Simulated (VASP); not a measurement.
# SnPO (P3m1) in VASP: single point with PBE+D3(BJ)

Aim: the single point of SnPO with PBE+D3(BJ).

Everything below comes from runs of VASP 6.6.1. Logs are shortened: lines on timing, memory, paths and dates and some standing lists are left out, and cuts for length are marked.

### Step 1. The cell of the first run

It takes space group P3m1 (No. 156, trigonal). Conventional cell: a = 3.287 Å, b = 3.287 Å, c = 5.691 Å, α = 90.00°, β = 90.00°, γ = 120.00°. Within 2.9 Å of Sn (site symmetry 3m) lie 3 O at 2.16 Å and 3 P at 2.65 Å. Within 3.5 Å of P (site symmetry 3m) lie 3 Sn at 2.65 Å and 6 P at 3.29 Å and 6 O at 3.38 to 3.46 Å. O (site symmetry 3m) has 3 Sn at 2.16 Å within 2.9 Å.

### Step 2. Single point, PBE+D3(BJ)

INCAR

```
SYSTEM = SnPO
ALGO = Normal
EDIFF = 1E-6
ENCUT = 520
GGA = PE
ISIF = 2
ISMEAR = 0
IVDW = 12
LASPH = .TRUE.
LCHARG = .TRUE.
LELF = .TRUE.
LREAL = .FALSE.
LVHAR = .TRUE.
LWAVE = .FALSE.
NBANDS = 20
NELM = 100
PREC = Accurate
SIGMA = 0.1
```

KPOINTS

```
k-points
0
G
  18 18 8
  0 0 0
```

POSCAR

```
SnPO
1.0
    3.2874296847      0.0000000000      0.0000000000
   -1.6437148424      2.8469976201      0.0000000000
    0.0000000000      0.0000000000      5.6912772789
Sn P O
1 1 1
Direct
    0.6666666667      0.3333333333      0.8471931969
    0.3333333333      0.6666666667      0.5217919049
    0.0000000000      0.0000000000      0.0296110883
```

Potentials or basis: VASP PAW PBE potentials, release 64 (Sn_d, P, O).

On the command line:

```sh
$ cat potpaw_PBE.64/Sn_d/POTCAR potpaw_PBE.64/P/POTCAR potpaw_PBE.64/O/POTCAR > POTCAR
$ mpirun -np 1 vasp_std > vasp.out
```

OUTCAR:

```text
SYSTEM = SnPO
   EDIFF = 1E-6
   ENCUT = 520
   GGA = PE
   ISIF = 2
   ISMEAR = 0
   IVDW = 12
   LASPH = .TRUE.
   LREAL = .FALSE.
   NELM = 100
   PREC = Accurate
 IVDW          = 12

 ion  position               nearest neighbor table
   1  0.667  0.333  0.847-   3 2.16   3 2.16   3 2.16   2 2.65   2 2.65   2 2.65
   2  0.333  0.667  0.522-   1 2.65   1 2.65   1 2.65
   3  0.000  0.000  0.030-   1 2.16   1 2.16   1 2.16

  LATTYP: Found a hexagonal cell.
 ALAT       =     3.2874296847
 C/A-ratio  =     1.7312240336

  Lattice vectors:

 A1 = (   3.2874296847,   0.0000000000,   0.0000000000)
 A2 = (  -1.6437148424,   2.8469976201,   0.0000000000)
 A3 = (   0.0000000000,   0.0000000000,   5.6912772789)

Analysis of symmetry for initial positions (statically):
=====================================================================
 Subroutine PRICEL returns:
 Original cell was already a primitive cell.

 Routine SETGRP: Setting up the symmetry group for a
 hexagonal supercell.

 Subroutine GETGRP returns: Found  6 space group operations
 (whereof  6 operations were pure point group operations)
 out of a pool of 24 trial point group operations.

The static configuration has the point symmetry C_3v.

Analysis of symmetry for dynamics (positions and initial velocities):
=====================================================================
 Subroutine PRICEL returns:
 Original cell was already a primitive cell.

 Routine SETGRP: Setting up the symmetry group for a
 hexagonal supercell.

 Subroutine GETGRP returns: Found  6 space group operations
 (whereof  6 operations were pure point group operations)
 out of a pool of 24 trial point group operations.

The dynamic configuration has the point symmetry C_3v.

 Subroutine INISYM returns: Found  6 space group operations
 (whereof  6 operations are pure point group operations),
 and found     1 'primitive' translations

----------------------------------------------------------------------------------------

                                     Primitive cell

  volume of cell :      53.2664

  direct lattice vectors                    reciprocal lattice vectors
     3.287429685  0.000000000  0.000000000     0.304189016  0.175623610  0.000000000
    -1.643714842  2.846997620  0.000000000     0.000000000  0.351247220  0.000000000
     0.000000000  0.000000000  5.691277279     0.000000000  0.000000000  0.175707482

  length of vectors
     3.287429685  3.287429685  5.691277279     0.351247220  0.351247220  0.175707482

  position of ions in fractional coordinates (direct lattice)
     0.666666667  0.333333333  0.847193197
     0.333333333  0.666666667  0.521791905
     0.000000000  0.000000000  0.029611088

  ion indices of the primitive-cell ions
   primitive index   ion index
                 1           1
                 2           2
                 3           3

----------------------------------------------------------------------------------------

 KPOINTS: k-points

Automatic generation of k-mesh.
 Grid dimensions read from file:
 generate k-points for:   18   18    8

 Generating k-lattice:

  Cartesian coordinates                     Fractional coordinates (reciprocal lattice)
     0.016899390  0.009756867  0.000000000     0.055555556 -0.000000000  0.000000000
     0.000000000  0.019513734  0.000000000     0.000000000  0.055555556  0.000000000
     0.000000000  0.000000000  0.021963435     0.000000000  0.000000000  0.125000000

  Length of vectors
     0.019513734  0.019513734  0.021963435

  Shift w.r.t. Gamma in fractional coordinates (k-lattice)
     0.000000000  0.000000000  0.000000000

 Subroutine IBZKPT returns following result:
 ===========================================

 Found    266 irreducible k-points:

 Following reciprocal coordinates:
            Coordinates               Weight
  0.000000  0.000000  0.000000      1.000000
  0.055556  0.000000  0.000000      6.000000
  0.111111  0.000000  0.000000      6.000000
  0.166667 -0.000000  0.000000      6.000000
  0.222222 -0.000000  0.000000      6.000000
  0.277778  0.000000  0.000000      6.000000
[... 16 lines left out ...]
  0.333333  0.111111  0.000000     12.000000
  0.388889  0.111111  0.000000     12.000000
 [... further k-points ...]
   k-points           NKPTS =    266   k-points in BZ     NKDIM =    266   number of bands    NBANDS=     20
   number of dos      NEDOS =    301   number of ions     NIONS =      3
   total plane-waves  NPLWV =  24192
   dimension x,y,z NGX =    24 NGY =   24 NGZ =   42
   dimension x,y,z NGXF=    48 NGYF=   48 NGZF=   84
   ions per type =               1   1   1
   NGX,Y,Z   is equivalent  to a cutoff of  12.14, 12.14, 12.27 a.u.
   NGXF,Y,Z  is equivalent  to a cutoff of  24.27, 24.27, 24.54 a.u.
 SYSTEM =  SnPO
   PREC   = accura    normal or accurate (medium, high low for compatibility)
   ISTART =      0    job   : 0-new  1-cont  2-samecut
   ICHARG =      2    charge: 1-file 2-atom 10-const
   ISPIN  =      1    spin polarized calculation?
   LNONCOLLINEAR =      F non collinear calculations
   LSORBIT =      F    spin-orbit coupling
   LASPH  =      T    aspherical Exc in radial PAW
   ENCUT  =  520.0 eV  38.22 Ry    6.18 a.u.   6.11  6.11 10.58*2*pi/ulx,y,z
   NELM   =    100;   NELMIN=  2; NELMDL= -5     # of ELM steps
   EDIFF  = 0.1E-05   stopping-criterion for ELM
   LREAL  =      F    real-space projection
   EDIFFG = 0.1E-04   stopping-criterion for IOM
   NSW    =      0    number of steps for IOM
   IBRION =     -1    ionic relax: 0-MD 1-quasi-New 2-CG
   NFREE  =      0    steps in history (QN), initial steepest desc. (CG)
   ISIF   =      2    stress and relaxation
   ISYM   =      2    0-nonsym 1-usesym 2-fastsym
   POTIM  = 0.5000    time-step for ionic-motion
   TEBEG  =    0.0;   TEEND  =   0.0 temperature during run
   PSTRESS=    0.0 pullay stress
   NELECT =      25.0000    total number of electrons
   NUPDOWN=      -1.0000    fix difference up-down
   EMIN   =  10.00;   EMAX   =-10.00  energy-range for DOS
   EFERMI =   0.00;   METHOD = LEGACY
   ISMEAR =     0;   SIGMA  =   0.10  broadening in eV -4-tet -1-fermi 0-gaus
   EFERMI_NEDOS =   21; number of points for ismear=-14 and -15
   IALGO  =     38    algorithm
   IMIX   =      4    mixing-type and parameters
     AMIX     =   0.40;   BMIX     =  1.00
     AMIX_MAG =   1.60;   BMIX_MAG =  1.00
  volume/ion in A,a.u.               =      17.76       119.82
  Fermi-wavevector in a.u.,A,eV,Ry     =   1.272244  2.404192 22.022453  1.618605
  Thomas-Fermi vector in A             =   2.405133
   LORBIT       =      0    0 simple, 1 ext, 2 COOP (PROOUT), +10 PAW based schemes
   GGA     = PE    functional components
   LHFCALC =     F    Hartree Fock is set to
   AEXX    =    0.0000 exact exchange contribution
   IVDW    =    12    specifies the selected vdW correction
   LEPSILON=     F    determine dielectric tensor
   LRPA    =     F    only Hartree local field effects (RPA)
 non-spin polarized calculation
 Gauss-broadening in eV      SIGMA  =   0.10
  energy-cutoff  :      520.00
  volume of cell :       53.27
 maximum number of plane-waves:      1464
   NGX = 13   NGY = 13   NGZ = 21

 number of electron      25.0000013 magnetization

 Free energy of the ion-electron system (eV)
  ---------------------------------------------------
  ext. energy  EPLUGINS =         0.00000000
  ---------------------------------------------------
  free energy    TOTEN  =       -14.90055856 eV

  energy without entropy =      -14.89508804  energy(sigma->0) =      -14.89782330

 E-fermi :   6.6435     XC(G=0): -10.1854

 val. band max:        6.6409398505   @ k =  -0.0556   0.4444   0.1250
 cond. band min:       6.6555225438   @ k =   0.3889   0.0556   0.0000
 fundamental gap:      0.0145826934
 Fermi energy:         6.6434924694

 k-point     1 :       0.0000    0.0000    0.0000
  band No.  band energies     occupation
      1     -15.5615      2.00000
      2     -15.5378      2.00000
      3     -15.5378      2.00000
      4     -15.3842      2.00000
      5     -15.3842      2.00000
      6     -13.0058      2.00000
[... 12 lines left out ...]
     19      17.1276      0.00000
     20      17.1277      0.00000

 k-point     2 :       0.0556    0.0000    0.0000
  band No.  band energies     occupation
      1     -15.5793      2.00000
      2     -15.5320      2.00000
      3     -15.5263      2.00000
      4     -15.3902      2.00000
      5     -15.3849      2.00000
      6     -12.9716      2.00000
[... 12 lines left out ...]
     19      16.6690      0.00000
     20      17.1216      0.00000

 k-point     3 :       0.1111    0.0000    0.0000
  band No.  band energies     occupation
      1     -15.6180      2.00000
      2     -15.5156      2.00000
      3     -15.5067      2.00000
      4     -15.4052      2.00000
      5     -15.3867      2.00000
      6     -12.8731      2.00000
[... 12 lines left out ...]
     19      16.1021      0.00000
     20      17.1762      0.00000

 k-point     4 :       0.1667   -0.0000    0.0000
  band No.  band energies     occupation
      1     -15.6727      2.00000
      2     -15.4912      2.00000
      3     -15.4848      2.00000
      4     -15.4217      2.00000
      5     -15.3886      2.00000
      6     -12.7211      2.00000
[... 12 lines left out ...]
     19      16.5430      0.00000
     20      17.4208      0.00000

 k-point     5 :       0.2222   -0.0000    0.0000
  band No.  band energies     occupation
      1     -15.7375      2.00000
      2     -15.4714      2.00000
      3     -15.4640      2.00000
      4     -15.4266      2.00000
      5     -15.3880      2.00000
      6     -12.5318      2.00000
[... 12 lines left out ...]
     19      17.2205      0.00000
     20      17.6108      0.00000
[... 353 lines left out ...]
      6     -12.2571      2.00000
[... 12 lines left out ...]
     19      16.5616      0.00000
     20      17.9162      0.00000

 k-point    22 :       0.2778    0.1111    0.0000
  band No.  band energies     occupation
      1     -15.8595      2.00000
      2     -15.4839      2.00000
      3     -15.4524      2.00000
      4     -15.4015      2.00000
      5     -15.3465      2.00000
      6     -12.0639      2.00000
[... 12 lines left out ...]
     19      17.2832      0.00000
     20      18.2137      0.00000

 k-point    23 :       0.3333    0.1111    0.0000
  band No.  band energies     occupation
      1     -15.9007      2.00000
      2     -15.4925      2.00000
      3     -15.4514      2.00000
      4     -15.3805      2.00000
      5     -15.3339      2.00000
      6     -11.9003      2.00000
[... 12 lines left out ...]
     19      17.6034      0.00000
     20      18.4642      0.00000

 k-point    24 :       0.3889    0.1111    0.0000
  band No.  band energies     occupation
      1     -15.9270      2.00000
      2     -15.4985      2.00000
      3     -15.4527      2.00000
      4     -15.3599      2.00000
      5     -15.3300      2.00000
      6     -11.7901      2.00000
[... 12 lines left out ...]
     19      17.6819      0.00000
     20      18.5522      0.00000

 [... further k-points ...]

------------------------ aborting loop because EDIFF is reached ----------------------------------------

 Edisp (eV)   -0.83301

 E8    (eV) :    -0.3415

  FORCE on cell =-STRESS in cart. coord.  units (eV):
  Direction    XX          YY          ZZ          XY          YZ          ZX
  --------------------------------------------------------------------------------------
  -------------------------------------------------------------------------------------
  Total       0.04163     0.04163    -0.00449    -0.00000     0.00000    -0.00000
  in kB       1.25202     1.25202    -0.13494    -0.00000     0.00000    -0.00000
  external pressure =        0.79 kB  Pullay stress =        0.00 kB

 VOLUME and BASIS-vectors are now :
 -----------------------------------------------------------------------------
  energy-cutoff  :      520.00
  volume of cell :       53.27
      direct lattice vectors                 reciprocal lattice vectors
     3.287429685  0.000000000  0.000000000     0.304189016  0.175623610  0.000000000
    -1.643714842  2.846997620  0.000000000     0.000000000  0.351247220  0.000000000
     0.000000000  0.000000000  5.691277279     0.000000000  0.000000000  0.175707482

 POSITION                                       TOTAL-FORCE (eV/Angst)
 -----------------------------------------------------------------------------------
      1.64371      0.94900      4.82161        -0.000000      0.000000     -0.079822
     -0.00000      1.89800      2.96966        -0.000000      0.000000      0.021966
      0.00000      0.00000      0.16852         0.000000      0.000000      0.057855
 -----------------------------------------------------------------------------------
    total drift:                               -0.000001     -0.000000     -0.000804

  FREE ENERGIE OF THE ION-ELECTRON SYSTEM (eV)
  ---------------------------------------------------
  free  energy   TOTEN  =       -15.7335649980 eV

  energy  without entropy=      -15.7280944843  energy(sigma->0) =      -15.73082974
```

It took 89 s on 1 thread of Intel Xeon 6975P-C (Granite Rapids), shared host; peak memory 0.4 GiB.

What came out:

```
Free energy                : -15.7336 eV
Pressure                   : 0.1 GPa
Largest force              : 0.080 eV/Å
Band gap on the k mesh     : zero (an odd number of electrons rules out a gap without spin polarisation)
Dispersion energy per atom : -0.278 eV
```

Forces on the atoms (eV/Å):
```
Sn   0.000  0.000 -0.080
P    0.000  0.000  0.022
O    0.000  0.000  0.058
```

Levels at points of the mesh, in eV from the Fermi level:
```
           k point  band 9  band 10  band 11  band 12  band 13  band 14  band 15  band 16
(0.00, 0.00, 0.00)   -3.72    -3.72    -1.98    -0.65     1.86     1.86     6.06     6.93
(0.50, 0.00, 0.00)   -5.84    -4.62    -4.16    -1.86     0.28     1.05     4.04     5.00
(0.00, 0.00, 0.50)   -3.71    -3.71    -3.62     1.01     1.90     1.90     5.47     6.78
(0.50, 0.00, 0.50)   -6.22    -4.59    -3.41    -1.54     0.15     0.43     4.16     5.24
```

Caveat: spin-orbit coupling is left out, which moves the levels of the heavy elements; an odd number of electrons without spin polarisation forces a metal; a magnetic or distorted state may lie lower.
